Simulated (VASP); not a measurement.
Input of a VASP 6.6.1 run:

INCAR

```
  PREC = Accurate
  ENCUT = 800
  EDIFF = 1E-8
  ISMEAR = 0
  SIGMA = 0.01
  LREAL = False
  LASPH = True
  NELM = 120
  ALGO = Normal
  ISIF = 2
  LWAVE = False
  LCHARG = True
  GGA = PE
  IVDW = 12
  NBANDS = 16
  IBRION = 6
  NFREE = 2
  POTIM = 0.015
  NSW = 1
  GGA_COMPAT = False
  NELMDL = -8
  KPAR = 1
```

The input KPOINTS:

```
regular mesh
0
Gamma
  12 12 1
```

File POSCAR:

```
BN
1.0
    2.5077516668     -0.0042169616      0.0000000000
   -1.2502264108      2.1738837331      0.0000000000
    0.0000000000      0.0000000000     30.8281993600
B N
2 2
Direct
    0.9167700694      1.0833189416      0.2375473390
    0.5832299306      0.4166810584      0.3463336652
    0.5834362957      0.4166518116      0.2374977619
    0.9165637043      0.0833481884      0.3463832423
```

Potentials or basis: VASP PAW PBE potentials, release 64 (B, N).

Command:

```console
$ cat potpaw_PBE.64/B/POTCAR potpaw_PBE.64/N/POTCAR > POTCAR
$ mpirun -np 4 vasp_std > vasp.out
```

(1) Predict the highest phonon frequency at Γ, LO-TO splitting left out.

(2) What does it give for the dispersion energy per atom?

Results:

(1) 1352 cm⁻¹.

(2) -0.105 eV.

Timing: the PBE+D3(BJ) phonon run behind this took 46 min of wall time on 4 MPI ranks of Intel Xeon Platinum 8259CL (Skylake/Cascade Lake). The host was shared with other jobs, which can slow a run.
